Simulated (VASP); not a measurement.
Here is a VASP 6.6.1 calculation.

The input INCAR:

```
PREC = Accurate
ENCUT = 600
EDIFF = 1E-6
ISMEAR = 0
SIGMA = 0.02
LREAL = False
LASPH = True
NELM = 120
ALGO = Normal
ISIF = 2
LWAVE = False
LCHARG = True
GGA = PE
LELF = True
LVHAR = True
NBANDS = 11
GGA_COMPAT = False
```

KPOINTS

```
Automatic mesh
0
Gamma
  12 12 12
```

File POSCAR:

```
C
1.0
    0.0000000000      1.7677479846      1.7677479846
    1.7677479846      0.0000000000      1.7677479846
    1.7677479846      1.7677479846      0.0000000000
C
2
Direct
    0.0000000000      0.0000000000      0.0000000000
    0.2500000000      0.2500000000      0.2500000000
```

Potentials or basis: VASP PAW PBE potentials, release 64 (C).

Run with:

```sh
$ cat potpaw_PBE.64/C/POTCAR > POTCAR
$ mpirun -np 1 vasp_std > vasp.out
```

(1) Estimate the band gap on the k mesh.

(2) What does it give for the pressure?

Answers

(1) 4.21 eV (least direct gap 5.66 eV).

(2) 14.0 GPa.

Caveat: the cell stands under pressure.

Cost: the PBE single point behind this (2 atoms in its input) needed 5.7 s of wall time on one MPI rank of Intel Xeon 8481C. The host was shared with other jobs.
